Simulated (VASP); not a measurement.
A run of VASP 6.6.1:

POSCAR

```
Rb2YMg2
1.0
    2.5344810000      4.3898460000      0.0000000000
   -2.5344810000      4.3898460000      0.0000000000
    0.0000000000      0.0000000000      8.2004590000
Y Rb Mg
1 2 2
Direct
    0.0000000000      0.0000000000      0.0000000000
    0.6667000000      0.6666000000      0.2411900000
    0.3333000000      0.3334000000      0.7588100000
    0.6667000000      0.6666000000      0.6308000000
    0.3333000000      0.3334000000      0.3692000000
```

INCAR.step1

```
SYSTEM = Rb2YMg2
  ALGO = Normal
  EDIFF = 1E-6
  ENCUT = 520
  GGA = PS
  ISIF = 2
  ISMEAR = -1
  LASPH = .TRUE.
  LCHARG = .TRUE.
  LMAXMIX = 4
  LREAL = .FALSE.
  LWAVE = .FALSE.
  NBANDS = 24
  NELM = 80
  PREC = Accurate
  SIGMA = 0.1
```

The input KPOINTS.step1:

```
k-points
0
G
  8 8 4
  0 0 0
```

The input INCAR.step2:

```
SYSTEM = Rb2YMg2
  ALGO = Normal
  EDIFF = 1E-6
  ENCUT = 520
  GGA = PS
  ICHARG = 11
  ISIF = 2
  ISMEAR = -5
  LASPH = .TRUE.
  LCHARG = .FALSE.
  LMAXMIX = 4
  LORBIT = 11
  LREAL = .FALSE.
  LWAVE = .FALSE.
  NBANDS = 24
  NEDOS = 1001
  NELM = 80
  PREC = Accurate
  SIGMA = 0.1
```

File KPOINTS.step2:

```
k-points
0
G
  12 12 6
  0 0 0
```

Potentials or basis: VASP PAW PBE potentials, release 64 (Y_sv, Rb_sv, Mg).

The run is started by

```sh
$ cat potpaw_PBE.64/Y_sv/POTCAR potpaw_PBE.64/Rb_sv/POTCAR potpaw_PBE.64/Mg/POTCAR > POTCAR
$ cp INCAR.step1 INCAR
$ cp KPOINTS.step1 KPOINTS
$ mpirun -np 1 vasp_std > vasp.out
$ cp INCAR.step2 INCAR
$ cp KPOINTS.step2 KPOINTS
$ mpirun -np 1 vasp_std > vasp.out
```

Hardware: 1 thread of Intel Xeon 6975P-C, on a shared host.

Q: How long does it take, and how much memory?

A: It took 19 min on 1 thread of Intel Xeon 6975P-C, on a shared host, peak memory 1.2 GiB. Counts: k points 242.
